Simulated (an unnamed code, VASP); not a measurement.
Au: VASP beside the unnamed code

INCAR

```
SYSTEM = Au
PREC     = Accurate       ! precision mode
ENCUT    = 520            ! plane-wave cutoff, eV
EDIFF    = 1E-6           ! SCF threshold, eV
ISMEAR   = 0              ! smearing method
SIGMA    = 0.15           ! smearing width, eV
LREAL    = .FALSE.        ! projectors in reciprocal space
LASPH    = .TRUE.         ! aspherical terms in the spheres
NELM     = 100            ! most SCF steps
ALGO     = Fast           ! electronic algorithm
ISIF     = 2              ! what is computed and relaxed
LWAVE    = .FALSE.        ! write WAVECAR
LCHARG   = .TRUE.         ! write CHGCAR
GGA      = PS             ! functional
LELF     = .TRUE.         ! ELF
LVHAR    = .TRUE.       
NBANDS   = 18             ! bands
```

KPOINTS

```
Automatic mesh
0
G
  20 20 10
  0 0 0
```

POSCAR

```
Au
1.0
    1.4113099650     -2.5559330250      0.0000000000
    1.4113099650      2.5559330250      0.0000000000
    0.0000000000      0.0000000000      4.8931696100
Au
2
Direct
    0.6359844781      0.3640155219      0.2500000000
    0.3346720300      0.6653279700      0.7500000000
```

Input for the unnamed code:

```yaml
crystal:
  lattice:
    - [1.411309965, -2.555933025, 0.0]
    - [1.411309965, 2.555933025, 0.0]
    - [0.0, 0.0, 4.89316961]
  atoms:
    - { symbol: Au, position: [0.6359844781, 0.3640155219, 0.25] }
    - { symbol: Au, position: [0.33467203, 0.66532797, 0.75] }
basis:
  ecutwfc: 420
kpoints:
  mp_grid: { grid: [20, 20, 10] }
hamiltonian:
  xc: pbesol
scf:
  occupations: { method: gaussian, width: 0.15 }
output:
  forces: true
  stress: true
  eigenvalues: true
  write_density: true
  write_potential: true
  elf: true
  volumetric_format: npy
```

Alike in both runs: task single point; functional PBEsol; k mesh 20 × 20 × 10; occupations gaussian, width 0.15 eV; no spin polarisation.

|  | VASP | unnamed code |
| --- | --- | --- |
| version | VASP 6.6.1 | unnamed code |
| potentials or method | VASP PAW PBE potentials, release 64 (Au) | scalar-relativistic, plane waves, PAW |
| plane-wave cutoff (eV) | 520 | 420 |
| valence electrons in the cell | 22 | 38 |

```csv
,VASP,unnamed code,unnamed code less VASP
gap on the k mesh at the Fermi level (eV),none,none,-
pressure (GPa),-5.4,-5.2,+0.20
"traceless stress, the component that is largest in VASP (GPa)",0.99,1.00,+0.008
rms of the force components (eV/Å),0.043,0.043,-0.0001
```

VASP's potentials were made for PBE, not for PBEsol. Atom by atom the forces differ by 0.000 eV/Å (rms over components). A gap of «none» marks a metal or a gap that the smearing closes. VASP's potentials hold 22 valence electrons a cell and the unnamed code's 38, so a difference there can come from the potentials and not from the codes.

Spin-orbit coupling is off throughout.

Run times:

|  | VASP | unnamed code |
| --- | --- | --- |
| wall time | not given | 20 s |
| run on | 1 core | 1 thread |
| processor | Intel Xeon Platinum 8488C (Sapphire Rapids) | virtual AMD Turin (Zen 5) |
| launch command | `mpirun -np 1 vasp_std > vasp.out` | `dft run input.yaml --threads 1 --pin off --max-ram 2560MiB --backend cpu --events-out ev --progress --plain --runs-dir out` |

Each time is that of a single run on a shared host, so it is rough. A time includes anything else that the run computed. The unnamed code was a development build. These times show the scale of the cost.
